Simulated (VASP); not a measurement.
# Pd (Fm-3m) in VASP: single point with PBE

Aim: the single point of Pd with PBE.

Program: VASP 6.6.1. These are calculated values, not measurements. Logs are shortened: lines on timing, memory, paths and dates and some standing lists are left out, and cuts for length are marked.

### Step 1. The cell of the first run

Symmetry: Fm-3m, No. 225, cubic system. The conventional cell has a = 3.945 Å, b = 3.945 Å, c = 3.945 Å, α = 90.00°, β = 90.00°, γ = 90.00°. Pd (site symmetry m-3m) has 12 Pd at 2.79 Å within 3.7 Å.

### Step 2. Single point, PBE

Contents of INCAR:

```
PREC = Accurate ; ENCUT = 520
EDIFF = 1E-7 ; ISMEAR = -1
SIGMA = 0.08 ; LREAL = False
LASPH = True ; NELM = 80
ALGO = Normal ; ISIF = 2
LWAVE = False ; LCHARG = False
GGA = PE ; NBANDS = 22
```

Contents of KPOINTS:

```
Automatic mesh
0
Gamma
  17 17 6
```

Contents of POSCAR:

```
Pd
1.0
    0.0000000000      1.9726083364     -1.9726083364
   -1.9726083364      0.0000000000      1.9726083364
    3.9452166728      3.9452166728      3.9452166728
Pd
3
Direct
    0.0000000000      0.0000000000      0.0000000000
    0.3333333330      0.6666666670      0.3333333330
    0.6666666670      0.3333333330      0.6666666670
```

Potentials or basis: VASP PAW PBE potentials, release 64 (Pd).

The run is started by

```console
> cat potpaw_PBE.64/Pd/POTCAR > POTCAR
> mpirun -np 1 vasp_std > vasp.out
```

OUTCAR:

```text
PREC = Accurate
   ENCUT = 520
   EDIFF = 1E-7
   ISMEAR = -1
   LREAL = False
   LASPH = True
   NELM = 80
   ISIF = 2
   GGA = PE

 ion  position               nearest neighbor table
   1  0.000  0.000  0.000-   2 2.79   3 2.79   3 2.79   2 2.79   3 2.79   2 2.79
   2  0.333  0.667  0.333-   1 2.79   1 2.79   1 2.79   3 2.79   3 2.79   3 2.79
   3  0.667  0.333  0.667-   1 2.79   1 2.79   1 2.79   2 2.79   2 2.79   2 2.79

  LATTYP: Found a hexagonal cell.
 ALAT       =     2.7896894626
 C/A-ratio  =     2.4494897428

  Lattice vectors:

 A1 = (   0.0000000000,   1.9726083364,  -1.9726083364)
 A2 = (  -1.9726083364,   0.0000000000,   1.9726083364)
 A3 = (   3.9452166728,   3.9452166728,   3.9452166728)

Analysis of symmetry for initial positions (statically):
=====================================================================
 Subroutine PRICEL returns following result:

  LATTYP: Found a face centered cubic cell.
 ALAT       =     3.9452166689

  Lattice vectors:

 A1 = (   1.9726083344,   1.9726083344,   0.0000000000)
 A2 = (  -0.0000000020,   1.9726083344,   1.9726083364)
 A3 = (   1.9726083403,   0.0000000039,   1.9726083364)

   3 primitive cells build up your supercell.

 Routine SETGRP: Setting up the symmetry group for a
 hexagonal supercell.

 Subroutine GETGRP returns: Found 12 space group operations
 (whereof 12 operations were pure point group operations)
 out of a pool of 24 trial point group operations.

The static configuration has the point symmetry D_3d.

Analysis of symmetry for dynamics (positions and initial velocities):
=====================================================================
 Subroutine PRICEL returns following result:

  LATTYP: Found a face centered cubic cell.
 ALAT       =     3.9452166689

  Lattice vectors:

 A1 = (   1.9726083344,   1.9726083344,   0.0000000000)
 A2 = (  -0.0000000020,   1.9726083344,   1.9726083364)
 A3 = (   1.9726083403,   0.0000000039,   1.9726083364)

   3 primitive cells build up your supercell.

 Routine SETGRP: Setting up the symmetry group for a
 hexagonal supercell.

 Subroutine GETGRP returns: Found 12 space group operations
 (whereof 12 operations were pure point group operations)
 out of a pool of 24 trial point group operations.

The dynamic configuration has the point symmetry D_3d.

 Subroutine INISYM returns: Found 12 space group operations
 (whereof 12 operations are pure point group operations),
 and found     3 'primitive' translations

----------------------------------------------------------------------------------------

                                     Primitive cell

  volume of cell :      15.3516

  direct lattice vectors                    reciprocal lattice vectors
     1.972608334  1.972608334  0.000000000     0.253471503  0.253471504 -0.253471504
    -0.000000002  1.972608334  1.972608336    -0.253471503  0.253471503  0.253471503
     1.972608340  0.000000004  1.972608336     0.253471503 -0.253471503  0.253471503

  length of vectors
     2.789689460  2.789689461  2.789689465     0.439025522  0.439025522  0.439025522

  position of ions in fractional coordinates (direct lattice)
     0.000000000  0.000000000  0.000000000

  ion indices of the primitive-cell ions
   primitive index   ion index
                 1           1

----------------------------------------------------------------------------------------

 KPOINTS: Automatic mesh

Automatic generation of k-mesh.
 Grid dimensions read from file:
 generate k-points for:   17   17    6

 Generating k-lattice:

  Cartesian coordinates                     Fractional coordinates (reciprocal lattice)
    -0.009940059  0.019880118 -0.009940059     0.058823529  0.000000000  0.000000000
    -0.019880118  0.009940059  0.009940059     0.000000000  0.058823529  0.000000000
     0.014081750  0.014081750  0.014081750     0.000000000  0.000000000  0.166666667

  Length of vectors
     0.024348072  0.024348072  0.024390307

  Shift w.r.t. Gamma in fractional coordinates (k-lattice)
     0.000000000  0.000000000  0.000000000

 Subroutine IBZKPT returns following result:
 ===========================================

 Found    180 irreducible k-points:

 Following reciprocal coordinates:
            Coordinates               Weight
  0.000000  0.000000  0.000000      1.000000
  0.058824  0.000000  0.000000      6.000000
  0.117647  0.000000  0.000000      6.000000
  0.176471  0.000000  0.000000      6.000000
  0.235294  0.000000  0.000000      6.000000
  0.294118  0.000000  0.000000      6.000000
[... 16 lines left out ...]
  0.411765  0.117647 -0.000000     12.000000
  0.176471  0.176471  0.000000      6.000000
 [... further k-points ...]
   k-points           NKPTS =    180   k-points in BZ     NKDIM =    180   number of bands    NBANDS=     22
   number of dos      NEDOS =    301   number of ions     NIONS =      3
   total plane-waves  NPLWV =  31104
   dimension x,y,z NGX =    24 NGY =   24 NGZ =   54
   dimension x,y,z NGXF=    48 NGYF=   48 NGZF=  108
   ions per type =               3
   NGX,Y,Z   is equivalent  to a cutoff of  14.30, 14.30, 13.14 a.u.
   NGXF,Y,Z  is equivalent  to a cutoff of  28.60, 28.60, 26.28 a.u.
 SYSTEM =  unknown system
   PREC   = accura    normal or accurate (medium, high low for compatibility)
   ISTART =      0    job   : 0-new  1-cont  2-samecut
   ICHARG =      2    charge: 1-file 2-atom 10-const
   ISPIN  =      1    spin polarized calculation?
   LNONCOLLINEAR =      F non collinear calculations
   LSORBIT =      F    spin-orbit coupling
   LASPH  =      T    aspherical Exc in radial PAW
   ENCUT  =  520.0 eV  38.22 Ry    6.18 a.u.   5.19  5.19 12.71*2*pi/ulx,y,z
   NELM   =     80;   NELMIN=  2; NELMDL= -5     # of ELM steps
   EDIFF  = 0.1E-06   stopping-criterion for ELM
   LREAL  =      F    real-space projection
   EDIFFG = 0.1E-05   stopping-criterion for IOM
   NSW    =      0    number of steps for IOM
   IBRION =     -1    ionic relax: 0-MD 1-quasi-New 2-CG
   NFREE  =      0    steps in history (QN), initial steepest desc. (CG)
   ISIF   =      2    stress and relaxation
   ISYM   =      2    0-nonsym 1-usesym 2-fastsym
   POTIM  = 0.5000    time-step for ionic-motion
   TEBEG  =    0.0;   TEEND  =   0.0 temperature during run
   PSTRESS=    0.0 pullay stress
   NELECT =      30.0000    total number of electrons
   NUPDOWN=      -1.0000    fix difference up-down
   EMIN   =  10.00;   EMAX   =-10.00  energy-range for DOS
   EFERMI =   0.00;   METHOD = LEGACY
   ISMEAR =    -1;   SIGMA  =   0.08  broadening in eV -4-tet -1-fermi 0-gaus
   EFERMI_NEDOS =   21; number of points for ismear=-14 and -15
   IALGO  =     38    algorithm
   IMIX   =      4    mixing-type and parameters
     AMIX     =   0.40;   BMIX     =  1.00
     AMIX_MAG =   1.60;   BMIX_MAG =  1.00
  volume/ion in A,a.u.               =      15.35       103.60
  Fermi-wavevector in a.u.,A,eV,Ry     =   1.419136  2.681778 27.401406  2.013947
  Thomas-Fermi vector in A             =   2.540188
   LORBIT       =      0    0 simple, 1 ext, 2 COOP (PROOUT), +10 PAW based schemes
   GGA     = PE    functional components
   LHFCALC =     F    Hartree Fock is set to
   AEXX    =    0.0000 exact exchange contribution
   IVDW    =     0    specifies the selected vdW correction
   LEPSILON=     F    determine dielectric tensor
   LRPA    =     F    only Hartree local field effects (RPA)
 non-spin polarized calculation
  energy-cutoff  :      520.00
  volume of cell :       46.05
 maximum number of plane-waves:      1253
 NGX is ok and might be reduce to    24

 number of electron      30.0000002 magnetization

 Free energy of the ion-electron system (eV)
  ---------------------------------------------------
  ext. energy  EPLUGINS =         0.00000000
  ---------------------------------------------------
  free energy    TOTEN  =       -15.72097230 eV

  energy without entropy =      -15.57891973  energy(sigma->0) =      -15.64994602

 E-fermi :   9.1335     XC(G=0): -12.9371

 val. band max:        9.1333961979   @ k =   0.2941   0.0000   0.0000
 cond. band min:       9.1335825707   @ k =  -0.1765  -0.4706   0.3333
 fundamental gap:      0.0001863728
 Fermi energy:         9.1334690713

 k-point     1 :       0.0000    0.0000    0.0000
  band No.  band energies     occupation
      1       2.2884      2.00000
      2       4.2163      2.00000
      3       4.2163      2.00000
      4       6.4588      2.00000
      5       6.4606      2.00000
      6       6.4606      2.00000
[... 14 lines left out ...]
     21      26.2895      0.00000
     22      26.5289      0.00000

 k-point     2 :       0.0588    0.0000    0.0000
  band No.  band energies     occupation
      1       2.3967      2.00000
      2       4.3022      2.00000
      3       4.3087      2.00000
      4       6.4175      2.00000
      5       6.4969      2.00000
      6       6.5024      2.00000
[... 14 lines left out ...]
     21      26.3971      0.00000
     22      26.5007      0.00000

 k-point     3 :       0.1176    0.0000    0.0000
  band No.  band energies     occupation
      1       2.7113      2.00000
      2       4.5188      2.00000
      3       4.5809      2.00000
      4       6.3022      2.00000
      5       6.4127      2.00000
      6       6.4205      2.00000
[... 14 lines left out ...]
     21      25.8838      0.00000
     22      26.6609      0.00000

 k-point     4 :       0.1765    0.0000    0.0000
  band No.  band energies     occupation
      1       3.1957      2.00000
      2       4.7342      2.00000
      3       4.9994      2.00000
      4       5.9038      2.00000
      5       6.1516      2.00000
      6       6.1565      2.00000
[... 14 lines left out ...]
     21      24.1903      0.00000
     22      26.3725      0.00000

 k-point     5 :       0.2353    0.0000    0.0000
  band No.  band energies     occupation
      1       3.7659      2.00000
      2       4.7676      2.00000
      3       5.3706      2.00000
      4       5.4302      2.00000
      5       5.8882      2.00000
      6       6.0553      2.00000
[... 417 lines left out ...]
 k-point    22 :       0.3529    0.1176    0.0000
  band No.  band energies     occupation
      1       4.3721      2.00000
      2       4.6257      2.00000
      3       4.8653      2.00000
      4       5.0572      2.00000
      5       5.7166      2.00000
      6       6.1748      2.00000
[... 14 lines left out ...]
     21      20.3148      0.00000
     22      21.0492      0.00000

 k-point    23 :       0.4118    0.1176   -0.0000
  band No.  band energies     occupation
      1       4.2565      2.00000
      2       4.5400      2.00000
      3       4.8860      2.00000
      4       4.9438      2.00000
      5       5.8035      2.00000
      6       5.9644      2.00000
[... 14 lines left out ...]
     21      19.5112      0.00000
     22      20.5934      0.00000

 k-point    24 :       0.1765    0.1765    0.0000
  band No.  band energies     occupation
      1       4.5944      2.00000
      2       5.2500      2.00000
      3       5.2500      2.00000
      4       5.3604      2.00000
      5       5.3604      2.00000
      6       5.8343      2.00000
[... 14 lines left out ...]
     21      21.9158      0.00000
     22      21.9158      0.00000

 [... further k-points ...]
[... 5 lines left out ...]
  --------------------------------------------------------------------------------------
  -------------------------------------------------------------------------------------
  Total       -0.1003960     -0.1003960     -0.1003960     -0.0201835     -0.0201835     -0.0201835
  in kB       -3.4926357     -3.4926357     -3.4926357     -0.7021546     -0.7021546     -0.7021546
  external PRESSURE =      -3.4926357 kB  Pullay stress =       0.0000000 kB

 VOLUME and BASIS-vectors are now :
 -----------------------------------------------------------------------------
  energy-cutoff  :      520.00
  volume of cell :       46.05
      direct lattice vectors                 reciprocal lattice vectors
     0.000000000  1.972608336 -1.972608336    -0.168981002  0.337962004 -0.168981002
    -1.972608336  0.000000000  1.972608336    -0.337962004  0.168981002  0.168981002
     3.945216673  3.945216673  3.945216673     0.084490501  0.084490501  0.084490501

 POSITION                                       TOTAL-FORCE (eV/Angst)
 -----------------------------------------------------------------------------------
      0.00000      0.00000      0.00000        -0.000000     -0.000000      0.000000
     -0.00000      1.97261      1.97261         0.000000      0.000000     -0.000000
      1.97261      3.94522      1.97261         0.000000      0.000000      0.000000
 -----------------------------------------------------------------------------------
    total drift:                               -0.000000     -0.000000     -0.000000

  FREE ENERGIE OF THE ION-ELECTRON SYSTEM (eV)
  ---------------------------------------------------
  free  energy   TOTEN  =       -15.7209723022 eV

  energy  without entropy=      -15.5789197325  energy(sigma->0) =      -15.64994602
```

Run time: 1.9 min. Hardware: 1 thread of Intel Xeon 8481C, shared host; peak memory 0.28 GiB.

What came out:

* Free energy: -15.7210 eV
* Pressure: -0.3 GPa
* Band gap on the k mesh: zero (bands 15 and 16 overlap by 1.17 eV)
